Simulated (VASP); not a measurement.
Set up this calculation in VASP 6.6.1, as the native input.

| Property | Result |
| --- | --- |
| Task | single point |
| Functional | PBE |
| Potentials or basis | VASP PAW PBE potentials, release 64 (Cu) |
| Cutoff | 600 eV |
| k mesh | 20 × 20 × 20 |
| Occupations | gaussian, width 0.3 eV |
| Spin | no spin polarisation |
| Dipole correction | no |
| Further INCAR settings | ALGO = Normal; EDIFF = 1e-06; NBANDS = 12 |

The structure of Cu lies in POSCAR:

```
Cu
1.0
    0.0000000000      1.7873189921      1.7873189921
    1.7873189921      0.0000000000      1.7873189921
    1.7873189921      1.7873189921      0.0000000000
Cu
1
Direct
    0.0000000000      0.0000000000      0.0000000000
```

These files were run (other wordings do the same):

INCAR

```
PREC     = Accurate       # precision mode
ENCUT    = 600            # plane-wave cutoff, eV
EDIFF    = 1E-6           # SCF threshold, eV
ISMEAR   = 0              # smearing method
SIGMA    = 0.3            # smearing width, eV
LREAL    = False          # projectors in reciprocal space
LASPH    = True           # aspherical terms in the spheres
NELM     = 120            # most SCF steps
ALGO     = Normal         # electronic algorithm
ISIF     = 2              # what is computed and relaxed
LWAVE    = False          # write WAVECAR
LCHARG   = True           # write CHGCAR
GGA      = PE             # functional
LELF     = True           # ELF
LVHAR    = True         
NBANDS   = 12             # bands
GGA_COMPAT= False
```

KPOINTS

```
Automatic mesh
0
Gamma
  20 20 20
```

Potentials or basis: VASP PAW PBE potentials, release 64 (Cu).

The run is started by

```sh
$ cat potpaw_PBE.64/Cu/POTCAR > POTCAR
$ mpirun -np 1 vasp_std > vasp.out
```

Results of the run:

```
Pressure               : 7.9 GPa
Band gap on the k mesh : zero (an odd number of electrons rules out a gap without spin polarisation)
```

Caveat: the cell stands under pressure; so wide a smearing shifts energies and pressures.

It took 44 s on 1 thread of Intel(R) Xeon(R) Processor (Emerald Rapids), with other jobs on the host, peak memory 0.15 GiB.
